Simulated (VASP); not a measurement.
# Sc3ReBi (Pm-3m) in VASP: notebook

Runs on Sc3ReBi. Level: r2SCAN. Tasks: relaxation of cell and atoms, single point.

All numbers are computed with VASP 6.6.1; they aren't measurements. Logs are shortened: lines on timing, memory, paths and dates and some standing lists are left out, and cuts for length are marked.

## (1) The cell of the first run

The structure is cubic, space group Pm-3m (No. 221). The conventional cell has a = 5.226 Å, b = 5.226 Å, c = 5.226 Å, α = 90.00°, β = 90.00°, γ = 90.00°. Within 3.4 Å of Sc (site symmetry 4/mmm) lie 2 Bi at 2.61 Å. Within 4.9 Å of Re (site symmetry m-3m) lie 12 Sc at 3.70 Å and 8 Bi at 4.53 Å. Bi (site symmetry m-3m) has 6 Sc at 2.61 Å within 3.4 Å.

## (2) Relaxation of cell and atoms, r2SCAN

File POSCAR:

```
Sc3ReBi
1.0
    5.2255450219      0.0000000000      0.0000000000
    0.0000000000      5.2255450219      0.0000000000
    0.0000000000      0.0000000000      5.2255450219
Sc Re Bi
3 1 1
Direct
    0.0000000000      0.5000000000      0.5000000000
    0.5000000000      0.0000000000      0.5000000000
    0.5000000000      0.5000000000      0.0000000000
    0.0000000000      0.0000000000      0.0000000000
    0.5000000000      0.5000000000      0.5000000000
```

File INCAR.step1:

```
PREC = Accurate ; ENCUT = 600
ISMEAR = 0 ; SIGMA = 0.1
LREAL = F ; LASPH = T
NELM = 80 ; GGA = PE
ALGO = Normal ; EDIFF = 1E-4
LWAVE = T ; LCHARG = F
KPAR = 2
```

File INCAR.step2:

```
PREC = Accurate ; ENCUT = 600
EDIFF = 1E-6 ; ISMEAR = 0
SIGMA = 0.1 ; LREAL = F
LASPH = T ; NELM = 80
ALGO = Normal ; ISIF = 3
LWAVE = F ; LCHARG = F
METAGGA = R2SCAN ; LMIXTAU = T
IBRION = 2 ; NSW = 100
EDIFFG = -0.01 ; ISTART = 1
KPAR = 2
```

File KPOINTS:

```
regular mesh
0
Gamma
  8 8 8
```

Potentials or basis: VASP PAW PBE potentials, release 64 (Sc_sv, Re, Bi_d).

On the command line:

```
$ cat potpaw_PBE.64/Sc_sv/POTCAR potpaw_PBE.64/Re/POTCAR potpaw_PBE.64/Bi_d/POTCAR > POTCAR
$ cp INCAR.step1 INCAR
$ mpirun -np 2 vasp_std > vasp.out
$ cp INCAR.step2 INCAR
$ mpirun -np 2 vasp_std > vasp.out
```

OUTCAR:

```text
PREC = Accurate
   ENCUT = 600
   EDIFF = 1E-6
   ISMEAR = 0
   LREAL = F
   LASPH = T
   NELM = 80
   ISIF = 3
   METAGGA = R2SCAN
   IBRION = 2
   NSW = 100
   EDIFFG = -0.01
   ISTART = 1

 ion  position               nearest neighbor table
   1  0.000  0.500  0.500-   5 2.61   5 2.61
   2  0.500  0.000  0.500-   5 2.61   5 2.61
   3  0.500  0.500  0.000-   5 2.61   5 2.61
   4  0.000  0.000  0.000-
   5  0.500  0.500  0.500-   1 2.61   2 2.61   3 2.61   3 2.61   2 2.61   1 2.61

  LATTYP: Found a simple cubic cell.
 ALAT       =     5.2255450219

  Lattice vectors:

 A1 = (   5.2255450219,   0.0000000000,   0.0000000000)
 A2 = (   0.0000000000,   5.2255450219,   0.0000000000)
 A3 = (   0.0000000000,   0.0000000000,   5.2255450219)

Analysis of symmetry for initial positions (statically):
=====================================================================
 Subroutine PRICEL returns:
 Original cell was already a primitive cell.

 Routine SETGRP: Setting up the symmetry group for a
 simple cubic supercell.

 Subroutine GETGRP returns: Found 48 space group operations
 (whereof 48 operations were pure point group operations)
 out of a pool of 48 trial point group operations.

The static configuration has the point symmetry O_h .

Analysis of symmetry for dynamics (positions and initial velocities):
=====================================================================
 Subroutine PRICEL returns:
 Original cell was already a primitive cell.

 Routine SETGRP: Setting up the symmetry group for a
 simple cubic supercell.

 Subroutine GETGRP returns: Found 48 space group operations
 (whereof 48 operations were pure point group operations)
 out of a pool of 48 trial point group operations.

The dynamic configuration has the point symmetry O_h .

 Subroutine INISYM returns: Found 48 space group operations
 (whereof 48 operations are pure point group operations),
 and found     1 'primitive' translations

----------------------------------------------------------------------------------------

                                     Primitive cell

  volume of cell :     142.6904

  direct lattice vectors                    reciprocal lattice vectors
     5.225545022  0.000000000  0.000000000     0.191367598  0.000000000  0.000000000
     0.000000000  5.225545022  0.000000000     0.000000000  0.191367598  0.000000000
[... 99 lines left out ...]
   POTIM  = 0.5000    time-step for ionic-motion
   TEBEG  =    0.0;   TEEND  =   0.0 temperature during run
   PSTRESS=    0.0 pullay stress
   NELECT =      55.0000    total number of electrons
   NUPDOWN=      -1.0000    fix difference up-down
   EMIN   =  10.00;   EMAX   =-10.00  energy-range for DOS
   EFERMI =   0.00;   METHOD = LEGACY
   ISMEAR =     0;   SIGMA  =   0.10  broadening in eV -4-tet -1-fermi 0-gaus
   EFERMI_NEDOS =   21; number of points for ismear=-14 and -15
   IALGO  =     38    algorithm
   IMIX   =      4    mixing-type and parameters
     AMIX     =   0.40;   BMIX     =  1.00
     AMIX_MAG =   1.60;   BMIX_MAG =  1.00
  volume/ion in A,a.u.               =      28.54       192.58
  Fermi-wavevector in a.u.,A,eV,Ry     =   1.191418  2.251453 19.313153  1.419477
  Thomas-Fermi vector in A             =   2.327480
   LORBIT       =      0    0 simple, 1 ext, 2 COOP (PROOUT), +10 PAW based schemes
   METAGGA = R2SCAN    functional components
   LHFCALC =     F    Hartree Fock is set to
   AEXX    =    0.0000 exact exchange contribution
   IVDW    =     0    specifies the selected vdW correction
   LEPSILON=     F    determine dielectric tensor
   LRPA    =     F    only Hartree local field effects (RPA)
 conjugate gradient relaxation of ions
 non-spin polarized calculation
 Gauss-broadening in eV      SIGMA  =   0.10
  energy-cutoff  :      600.00
  volume of cell :      142.69
 maximum number of plane-waves:      4793
 NGX is ok and might be reduce to    42

--------------------------------------- Ionic step        1  -------------------------------------------

 number of electron      55.0000003 magnetization

 Free energy of the ion-electron system (eV)
  ---------------------------------------------------
  ext. energy  EPLUGINS =         0.00000000
  ---------------------------------------------------
  free energy    TOTEN  =      -138.33022021 eV

  energy without entropy =     -138.29058972  energy(sigma->0) =     -138.31040496

------------------------ aborting loop because EDIFF is reached ----------------------------------------

  FORCE on cell =-STRESS in cart. coord.  units (eV):
  Direction    XX          YY          ZZ          XY          YZ          ZX
  --------------------------------------------------------------------------------------
  -------------------------------------------------------------------------------------
  Total        0.2125960      0.2125960      0.2125960      0.0000000      0.0000000     -0.0000000
  in kB        2.3871017      2.3871017      2.3871017      0.0000000      0.0000000     -0.0000000
  external PRESSURE =       2.3871017 kB  Pullay stress =       0.0000000 kB
[... 65 lines left out ...]
--------------------------------------- Ionic step        3  -------------------------------------------

 number of electron      55.0000005 magnetization

 Free energy of the ion-electron system (eV)
  ---------------------------------------------------
  ext. energy  EPLUGINS =         0.00000000
  ---------------------------------------------------
  free energy    TOTEN  =      -138.33062582 eV

  energy without entropy =     -138.29082120  energy(sigma->0) =     -138.31072351

 E-fermi :   3.6008     XC(G=0): -10.3331

 val. band max:        3.5896164503   @ k =   0.2500   0.2500   0.2500
 cond. band min:       3.6016418889   @ k =   0.3750   0.1250   0.1250
 fundamental gap:      0.0120254387
 Fermi energy:         3.6007946675

 k-point     1 :       0.0000    0.0000    0.0000
  band No.  band energies     occupation
      1     -48.5918      2.00000
      2     -48.5787      2.00000
      3     -48.5787      2.00000
      4     -26.3732      2.00000
      5     -26.3732      2.00000
      6     -26.3732      2.00000
[... 853 lines left out ...]
     32       4.8396      0.00000
     33       5.0530      0.00000

 [... further k-points ...]

------------------------ aborting loop because EDIFF is reached ----------------------------------------

  FORCE on cell =-STRESS in cart. coord.  units (eV):
  Direction    XX          YY          ZZ          XY          YZ          ZX
  --------------------------------------------------------------------------------------
  -------------------------------------------------------------------------------------
  Total        0.0008922      0.0008922      0.0008922     -0.0000000      0.0000000     -0.0000000
  in kB        0.0099803      0.0099803      0.0099803     -0.0000000      0.0000000     -0.0000000
  external PRESSURE =       0.0099803 kB  Pullay stress =       0.0000000 kB
[... 20 lines left out ...]
  FREE ENERGIE OF THE ION-ELECTRON SYSTEM (eV)
  ---------------------------------------------------
  free  energy   TOTEN  =      -138.3306258188 eV

  energy  without entropy=     -138.2908211983  energy(sigma->0) =     -138.31072351

 reached required accuracy - stopping structural energy minimisation
```

OUTCAR.step1:

```text
PREC = Accurate
   ENCUT = 600
   ISMEAR = 0
   LREAL = F
[... 1097 lines left out ...]
      2.61277      0.00000      2.61277         0.000000      0.000000      0.000000
      2.61277      2.61277      0.00000         0.000000      0.000000      0.000000
      0.00000      0.00000      0.00000         0.000000      0.000000      0.000000
      2.61277      2.61277      2.61277         0.000000      0.000000      0.000000
 -----------------------------------------------------------------------------------
    total drift:                                0.000000     -0.000000     -0.000000

  FREE ENERGIE OF THE ION-ELECTRON SYSTEM (eV)
  ---------------------------------------------------
  free  energy   TOTEN  =       -28.2913857846 eV

  energy  without entropy=      -28.2496585404  energy(sigma->0) =      -28.27052216
```

Run time: 11 min. Hardware: 2 MPI ranks of Intel Xeon 6975P-C (Granite Rapids), shared host; peak memory 0.42 GiB.

Results:

- Free energy: -138.3306 eV
- Relaxed volume: 28.65 Å³/atom
- Relaxed cell: a = 5.232 Å, b = 5.232 Å, c = 5.232 Å, α = 90.00°, β = 90.00°, γ = 90.00°
- Space group after relaxing (to 0.1 Å): Pm-3m (No. 221)
- Energy gained by relaxing: 0.1 meV/atom
- Ionic steps: 3
- Pressure after relaxing: 0.0 GPa
- Band gap on the k mesh: zero (an odd number of electrons rules out a gap without spin polarisation)

The path:
| step | energy change (eV) | largest force (eV/Å) | pressure (GPa) | volume (Å³) |
| --- | --- | --- | --- | --- |
| 1 | 0.0000 | 0.0000 | 0.24 | 142.69 |
| 2 | -0.0002 | 0.0000 | -0.14 | 143.57 |
| 3 | -0.0004 | 0.0000 | 0.00 | 143.23 |

Final structure:
```
Sc Re Bi
1.0
     5.23215    0.00000    0.00000
     0.00000    5.23215    0.00000
     0.00000    0.00000    5.23215
Sc Re Bi
3 1 1
Direct
  0.00000 0.50000 0.50000
  0.50000 0.00000 0.50000
  0.50000 0.50000 0.00000
  0.00000 0.00000 0.00000
  0.50000 0.50000 0.50000
```

Caveat: the PAW data sets were made with another functional, which shifts forces and pressure a little; spin-orbit coupling is left out, which moves the levels of the heavy elements.

## (3) Relaxation of cell and atoms, r2SCAN

This run uses another cell than the first one, of 19.54 Å³/atom.

Edit POSCAR of step 2 so:

```diff
@@ -2,5 +2,5 @@
 1.0
-    5.2255450219      0.0000000000      0.0000000000
-    0.0000000000      5.2255450219      0.0000000000
-    0.0000000000      0.0000000000      5.2255450219
+    4.6053547584      0.0000000000      0.0000000000
+    0.0000000000      4.6053547584      0.0000000000
+    0.0000000000      0.0000000000      4.6053547584
 Sc Re Bi
```

File INCAR.step1:

```
ALGO = Normal ; EDIFF = 1E-4
ENCUT = 600 ; GGA = PE
ISMEAR = 0 ; LASPH = True
LCHARG = False ; LREAL = False
LWAVE = True ; NELM = 80
PREC = Accurate ; SIGMA = 0.1
```

File INCAR.step2:

```
ALGO = Normal ; EDIFF = 1E-6
EDIFFG = -0.04 ; ENCUT = 600
IBRION = 2 ; ISIF = 3
ISMEAR = 0 ; ISTART = 1
LASPH = True ; LCHARG = False
LMIXTAU = True ; LREAL = False
LWAVE = False ; METAGGA = R2SCAN
NELM = 80 ; NSW = 90
PREC = Accurate ; SIGMA = 0.1
```

File KPOINTS:

```
k-points
0
Gamma
  4 4 4
```

Potentials or basis: VASP PAW PBE potentials, release 64 (Sc_sv, Re, Bi_d).

On the command line:

```
$ cat potpaw_PBE.64/Sc_sv/POTCAR potpaw_PBE.64/Re/POTCAR potpaw_PBE.64/Bi_d/POTCAR > POTCAR
$ cp INCAR.step1 INCAR
$ mpirun -np 1 vasp_std > vasp.out
$ cp INCAR.step2 INCAR
$ mpirun -np 1 vasp_std > vasp.out
```

Run time: 27 min. Hardware: 1 thread of Intel Xeon Platinum 8259CL at 2.50GHz (Skylake/Cascade Lake), shared host; peak memory 0.3 GiB.

Results (log left out):

```yaml
Free_energy: -138.2894 eV
Relaxed_volume: 28.59 Å³/atom
Relaxed_cell: a = 5.229 Å, b = 5.229 Å, c = 5.229 Å, α = 90.00°, β = 90.00°, γ = 90.00°
Space_group_after_relaxing_to_0.1_Å: Pm-3m (No. 221)
Energy_gained_by_relaxing: 1077.1 meV/atom
Ionic_steps: 5
Pressure_after_relaxing: 0.1 GPa
Band_gap_on_the_k_mesh: zero (an odd number of electrons rules out a gap without spin polarisation)
```

Step by step:
```
step  energy change (eV)  largest force (eV/Å)  pressure (GPa)  volume (Å³)
   1              0.0000                0.0000           52.61        97.68
   2             -1.5450                0.0000          -15.97       219.32
   3             -5.3210                0.0000           -2.75       150.27
   4             -5.3755                0.0000           -1.15       145.83
   5             -5.3854                0.0000            0.06       142.94
```

Final structure:
```cif
data_structure
_symmetry_space_group_name_H-M 'P 1'
_symmetry_Int_Tables_number 1
_cell_length_a 5.2286
_cell_length_b 5.2286
_cell_length_c 5.2286
_cell_angle_alpha 90.000
_cell_angle_beta 90.000
_cell_angle_gamma 90.000
_cell_volume 142.94
loop_
_atom_site_label
_atom_site_type_symbol
_atom_site_fract_x
_atom_site_fract_y
_atom_site_fract_z
_atom_site_occupancy
Sc1 Sc 0.00000 0.50000 0.50000 1
Sc2 Sc 0.50000 0.00000 0.50000 1
Sc3 Sc 0.50000 0.50000 0.00000 1
Re1 Re 0.00000 0.00000 0.00000 1
Bi1 Bi 0.50000 0.50000 0.50000 1
```

Levels at points of the mesh, in eV from the Fermi level:
```tsv
k point	band 26	band 27	band 28	band 29	band 30	band 31
(0.00, 0.00, 0.00)	-0.87	-0.87	0.70	0.70	0.70	1.70
(0.50, 0.00, 0.00)	0.08	0.08	0.15	0.15	0.21	0.27
(0.50, 0.50, 0.00)	-0.32	-0.32	-0.14	0.42	0.52	1.17
(0.50, 0.50, 0.50)	-0.03	-0.03	-0.03	0.25	0.25	1.19
```

Caveat: the volume moved by over 15 % at a fixed basis, so the end points are rough; the PAW data sets were made with another functional, which shifts forces and pressure a little; spin-orbit coupling is left out, which moves the levels of the heavy elements.

(Continued in part 2 of 2.)

The gap in the log of VASP goes by the Fermi energy; the results here count the filled bands.